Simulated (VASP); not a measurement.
# Ru (P6_3/mmc) in VASP: single point with PBE

Aim: the single point of Ru with PBE.

All numbers are computed with VASP 6.6.1; they aren't measurements. Logs are shortened: lines on timing, memory, paths and dates and some standing lists are left out, and cuts for length are marked.

### Step 1. The cell of the first run

The structure is hexagonal, space group P6_3/mmc (No. 194). The conventional cell has a = 2.720 Å, b = 2.720 Å, c = 4.297 Å, α = 90.00°, β = 90.00°, γ = 120.00°. Within 3.5 Å of Ru (site symmetry -6m2) lie 12 Ru at 2.66 to 2.72 Å.

### Step 2. Single point, PBE

File INCAR:

```
PREC = Accurate
ENCUT = 500
EDIFF = 1E-6
ISMEAR = 0
SIGMA = 0.1
LREAL = F
LASPH = T
NELM = 120
ALGO = Normal
ISIF = 2
LWAVE = F
LCHARG = T
GGA = PE
LELF = T
LVHAR = T
NBANDS = 21
GGA_COMPAT = F
```

File KPOINTS:

```
regular mesh
0
Gamma
  18 18 10
```

File POSCAR:

```
Ru
1.0
    2.7198287515      0.0000000000      0.0000000000
   -1.3599143757      2.3554407927      0.0000000000
    0.0000000000      0.0000000000      4.2967647740
Ru
2
Direct
    0.3333333333      0.6666666667      0.2500000000
    0.6666666667      0.3333333333      0.7500000000
```

Potentials or basis: VASP PAW PBE potentials, release 64 (Ru_pv).

Started as:

```
$ cat potpaw_PBE.64/Ru_pv/POTCAR > POTCAR
$ mpirun -np 1 vasp_std > vasp.out
```

OUTCAR:

```text
PREC = Accurate
   ENCUT = 500
   EDIFF = 1E-6
   ISMEAR = 0
   LREAL = F
   LASPH = T
   NELM = 120
   ISIF = 2
   GGA = PE

 ion  position               nearest neighbor table
   1  0.333  0.667  0.250-   2 2.66   2 2.66   2 2.66   2 2.66   2 2.66   2 2.66
   2  0.667  0.333  0.750-   1 2.66   1 2.66   1 2.66   1 2.66   1 2.66   1 2.66

  LATTYP: Found a hexagonal cell.
 ALAT       =     2.7198287515
 C/A-ratio  =     1.5797923938

  Lattice vectors:

 A1 = (   2.7198287515,   0.0000000000,   0.0000000000)
 A2 = (  -1.3599143757,   2.3554407927,   0.0000000000)
 A3 = (   0.0000000000,   0.0000000000,   4.2967647740)

Analysis of symmetry for initial positions (statically):
=====================================================================
 Subroutine PRICEL returns:
 Original cell was already a primitive cell.

 Routine SETGRP: Setting up the symmetry group for a
 hexagonal supercell.

 Subroutine GETGRP returns: Found 24 space group operations
 (whereof 12 operations were pure point group operations)
 out of a pool of 24 trial point group operations.

The static configuration has the point symmetry D_3d.
 The point group associated with its full space group is D_6h.

Analysis of symmetry for dynamics (positions and initial velocities):
=====================================================================
 Subroutine PRICEL returns:
 Original cell was already a primitive cell.

 Routine SETGRP: Setting up the symmetry group for a
 hexagonal supercell.

 Subroutine GETGRP returns: Found 24 space group operations
 (whereof 12 operations were pure point group operations)
 out of a pool of 24 trial point group operations.

The dynamic configuration has the point symmetry D_3d.
 The point group associated with its full space group is D_6h.

 Subroutine INISYM returns: Found 24 space group operations
 (whereof 12 operations are pure point group operations),
 and found     1 'primitive' translations

----------------------------------------------------------------------------------------

                                     Primitive cell

  volume of cell :      27.5268

  direct lattice vectors                    reciprocal lattice vectors
     2.719828752  0.000000000  0.000000000     0.367670207  0.212274493  0.000000000
    -1.359914376  2.355440793  0.000000000     0.000000000  0.424548986  0.000000000
     0.000000000  0.000000000  4.296764774     0.000000000  0.000000000  0.232733243

  length of vectors
     2.719828752  2.719828751  4.296764774     0.424548986  0.424548986  0.232733243

  position of ions in fractional coordinates (direct lattice)
     0.333333333  0.666666667  0.250000000
     0.666666667  0.333333333  0.750000000

  ion indices of the primitive-cell ions
   primitive index   ion index
                 1           1
                 2           2

----------------------------------------------------------------------------------------

 KPOINTS: regular mesh

Automatic generation of k-mesh.
 Grid dimensions read from file:
 generate k-points for:   18   18   10

 Generating k-lattice:

  Cartesian coordinates                     Fractional coordinates (reciprocal lattice)
     0.020426123  0.011793027  0.000000000     0.055555556 -0.000000000  0.000000000
     0.000000000  0.023586055  0.000000000     0.000000000  0.055555556  0.000000000
     0.000000000  0.000000000  0.023273324     0.000000000  0.000000000  0.100000000

  Length of vectors
     0.023586055  0.023586055  0.023273324

  Shift w.r.t. Gamma in fractional coordinates (k-lattice)
     0.000000000  0.000000000  0.000000000

 Subroutine IBZKPT returns following result:
 ===========================================

 Found    222 irreducible k-points:

 Following reciprocal coordinates:
            Coordinates               Weight
  0.000000  0.000000  0.000000      1.000000
  0.055556 -0.000000  0.000000      6.000000
  0.111111 -0.000000  0.000000      6.000000
  0.166667 -0.000000  0.000000      6.000000
  0.222222 -0.000000  0.000000      6.000000
  0.277778 -0.000000  0.000000      6.000000
[... 16 lines left out ...]
  0.333333  0.111111  0.000000     12.000000
  0.388889  0.111111  0.000000     12.000000
 [... further k-points ...]
   k-points           NKPTS =    222   k-points in BZ     NKDIM =    222   number of bands    NBANDS=     21
   number of dos      NEDOS =    301   number of ions     NIONS =      2
   total plane-waves  NPLWV =  12800
   dimension x,y,z NGX =    20 NGY =   20 NGZ =   32
   dimension x,y,z NGXF=    40 NGYF=   40 NGZF=   64
   ions per type =               2
   NGX,Y,Z   is equivalent  to a cutoff of  12.22, 12.22, 12.38 a.u.
   NGXF,Y,Z  is equivalent  to a cutoff of  24.45, 24.45, 24.76 a.u.
 SYSTEM =  unknown system
   PREC   = accura    normal or accurate (medium, high low for compatibility)
   ISTART =      0    job   : 0-new  1-cont  2-samecut
   ICHARG =      2    charge: 1-file 2-atom 10-const
   ISPIN  =      1    spin polarized calculation?
   LNONCOLLINEAR =      F non collinear calculations
   LSORBIT =      F    spin-orbit coupling
   LASPH  =      T    aspherical Exc in radial PAW
   ENCUT  =  500.0 eV  36.75 Ry    6.06 a.u.   4.96  4.96  7.83*2*pi/ulx,y,z
   NELM   =    120;   NELMIN=  2; NELMDL= -5     # of ELM steps
   EDIFF  = 0.1E-05   stopping-criterion for ELM
   LREAL  =      F    real-space projection
   EDIFFG = 0.1E-04   stopping-criterion for IOM
   NSW    =      0    number of steps for IOM
   IBRION =     -1    ionic relax: 0-MD 1-quasi-New 2-CG
   NFREE  =      0    steps in history (QN), initial steepest desc. (CG)
   ISIF   =      2    stress and relaxation
   ISYM   =      2    0-nonsym 1-usesym 2-fastsym
   POTIM  = 0.5000    time-step for ionic-motion
   TEBEG  =    0.0;   TEEND  =   0.0 temperature during run
   PSTRESS=    0.0 pullay stress
   NELECT =      28.0000    total number of electrons
   NUPDOWN=      -1.0000    fix difference up-down
   EMIN   =  10.00;   EMAX   =-10.00  energy-range for DOS
   EFERMI =   0.00;   METHOD = LEGACY
   ISMEAR =     0;   SIGMA  =   0.10  broadening in eV -4-tet -1-fermi 0-gaus
   EFERMI_NEDOS =   21; number of points for ismear=-14 and -15
   IALGO  =     38    algorithm
   IMIX   =      4    mixing-type and parameters
     AMIX     =   0.40;   BMIX     =  1.00
     AMIX_MAG =   1.60;   BMIX_MAG =  1.00
  volume/ion in A,a.u.               =      13.76        92.88
  Fermi-wavevector in a.u.,A,eV,Ry     =   1.646427  3.111295 36.881596  2.710721
  Thomas-Fermi vector in A             =   2.736057
   LORBIT       =      0    0 simple, 1 ext, 2 COOP (PROOUT), +10 PAW based schemes
   GGA     = PE    functional components
   LHFCALC =     F    Hartree Fock is set to
   AEXX    =    0.0000 exact exchange contribution
   IVDW    =     0    specifies the selected vdW correction
   LEPSILON=     F    determine dielectric tensor
   LRPA    =     F    only Hartree local field effects (RPA)
 non-spin polarized calculation
 Gauss-broadening in eV      SIGMA  =   0.10
  energy-cutoff  :      500.00
  volume of cell :       27.53
 maximum number of plane-waves:       732
 NGX is ok and might be reduce to    20

 number of electron      28.0000013 magnetization

 Free energy of the ion-electron system (eV)
  ---------------------------------------------------
  ext. energy  EPLUGINS =         0.00000000
  ---------------------------------------------------
  free energy    TOTEN  =       -18.47176006 eV

  energy without entropy =      -18.46244807  energy(sigma->0) =      -18.46710407

 E-fermi :  12.5868     XC(G=0): -14.0348

 val. band max:       12.5842843849   @ k =   0.1667   0.1111   0.3000
 cond. band min:      12.5892115060   @ k =   0.4444   0.1111   0.5000
 fundamental gap:      0.0049271211
 Fermi energy:        12.5867517517

 k-point     1 :       0.0000    0.0000    0.0000
  band No.  band energies     occupation
      1     -31.0054      2.00000
      2     -30.1122      2.00000
      3     -30.1122      2.00000
      4     -29.9477      2.00000
      5     -29.9477      2.00000
      6     -29.9083      2.00000
[... 13 lines left out ...]
     20      23.0339      0.00000
     21      23.0473      0.00000

 k-point     2 :       0.0556   -0.0000    0.0000
  band No.  band energies     occupation
      1     -30.9953      2.00000
      2     -30.1336      2.00000
      3     -30.1195      2.00000
      4     -29.9701      2.00000
      5     -29.9506      2.00000
      6     -29.9130      2.00000
[... 13 lines left out ...]
     20      23.0339      0.00000
     21      23.0465      0.00000

 k-point     3 :       0.1111   -0.0000    0.0000
  band No.  band energies     occupation
      1     -30.9656      2.00000
      2     -30.1951      2.00000
      3     -30.1401      2.00000
      4     -30.0339      2.00000
      5     -29.9593      2.00000
      6     -29.9272      2.00000
[... 13 lines left out ...]
     20      23.0338      0.00000
     21      23.0444      0.00000

 k-point     4 :       0.1667   -0.0000    0.0000
  band No.  band energies     occupation
      1     -30.9181      2.00000
      2     -30.2894      2.00000
      3     -30.1709      2.00000
      4     -30.1300      2.00000
      5     -29.9732      2.00000
      6     -29.9509      2.00000
[... 13 lines left out ...]
     20      23.0337      0.00000
     21      23.0420      0.00000

 k-point     5 :       0.2222   -0.0000    0.0000
  band No.  band energies     occupation
      1     -30.8558      2.00000
      2     -30.4051      2.00000
      3     -30.2451      2.00000
      4     -30.2075      2.00000
      5     -29.9912      2.00000
      6     -29.9839      2.00000
[... 13 lines left out ...]
     20      23.0337      0.00000
     21      23.0398      0.00000
[... 382 lines left out ...]
     20      23.0336      0.00000
     21      23.0384      0.00000

 k-point    22 :       0.2778    0.1111    0.0000
  band No.  band energies     occupation
      1     -30.6819      2.00000
      2     -30.6311      2.00000
      3     -30.5028      2.00000
      4     -30.2931      2.00000
      5     -30.0891      2.00000
      6     -30.0787      2.00000
[... 13 lines left out ...]
     20      23.0327      0.00000
     21      23.0348      0.00000

 k-point    23 :       0.3333    0.1111    0.0000
  band No.  band energies     occupation
      1     -30.7193      2.00000
      2     -30.6070      2.00000
      3     -30.5623      2.00000
      4     -30.3381      2.00000
      5     -30.1414      2.00000
      6     -30.0988      2.00000
[... 13 lines left out ...]
     20      23.0335      0.00000
     21      23.2934      0.00000

 k-point    24 :       0.3889    0.1111    0.0000
  band No.  band energies     occupation
      1     -30.7766      2.00000
      2     -30.6011      2.00000
      3     -30.5462      2.00000
      4     -30.3670      2.00000
      5     -30.1873      2.00000
      6     -30.1118      2.00000
[... 13 lines left out ...]
     20      23.0330      0.00000
     21      23.6423      0.00000

 [... further k-points ...]

------------------------ aborting loop because EDIFF is reached ----------------------------------------

  FORCE on cell =-STRESS in cart. coord.  units (eV):
  Direction    XX          YY          ZZ          XY          YZ          ZX
  --------------------------------------------------------------------------------------
  -------------------------------------------------------------------------------------
  Total       -0.0063528     -0.0063528     -0.0078191     -0.0000000     -0.0000000      0.0000000
  in kB       -0.3697596     -0.3697596     -0.4551078     -0.0000000     -0.0000000      0.0000000
  external PRESSURE =      -0.3982090 kB  Pullay stress =       0.0000000 kB

 VOLUME and BASIS-vectors are now :
 -----------------------------------------------------------------------------
  energy-cutoff  :      500.00
  volume of cell :       27.53
      direct lattice vectors                 reciprocal lattice vectors
     2.719828752  0.000000000  0.000000000     0.367670207  0.212274493  0.000000000
    -1.359914376  2.355440793  0.000000000     0.000000000  0.424548986  0.000000000
     0.000000000  0.000000000  4.296764774     0.000000000  0.000000000  0.232733243

 POSITION                                       TOTAL-FORCE (eV/Angst)
 -----------------------------------------------------------------------------------
     -0.00000      1.57029      1.07419         0.000000      0.000000      0.000000
      1.35991      0.78515      3.22257        -0.000000     -0.000000      0.000000
 -----------------------------------------------------------------------------------
    total drift:                               -0.000000      0.000000     -0.000000

  FREE ENERGIE OF THE ION-ELECTRON SYSTEM (eV)
  ---------------------------------------------------
  free  energy   TOTEN  =       -18.4717600638 eV

  energy  without entropy=      -18.4624480744  energy(sigma->0) =      -18.46710407
```

Wall time 79 s (1 thread of Intel Xeon 8481C, shared host); peak memory 0.21 GiB.

What came out:

```
Free energy            : -18.4718 eV
Pressure               : 0.0 GPa
Band gap on the k mesh : zero (bands 14 and 15 overlap by 3.07 eV)
```

Levels at points of the mesh, in eV from the Fermi level:
```csv
k point,band 10,band 11,band 12,band 13,band 14,band 15,band 16,band 17,band 18,band 19
"(0.00, 0.00, 0.00)",-2.53,-2.35,-1.86,-1.86,-1.37,-1.37,1.16,1.16,1.30,10.17
"(0.50, 0.00, 0.00)",-2.96,-2.02,-1.77,-1.48,1.39,1.80,1.88,3.99,6.03,10.44
"(0.00, 0.00, 0.50)",-2.70,-2.70,-2.70,-2.65,-2.65,0.54,0.54,0.54,0.54,10.45
"(0.50, 0.00, 0.50)",-4.42,-1.03,-1.03,0.45,0.45,1.64,1.64,3.35,3.35,10.37
```
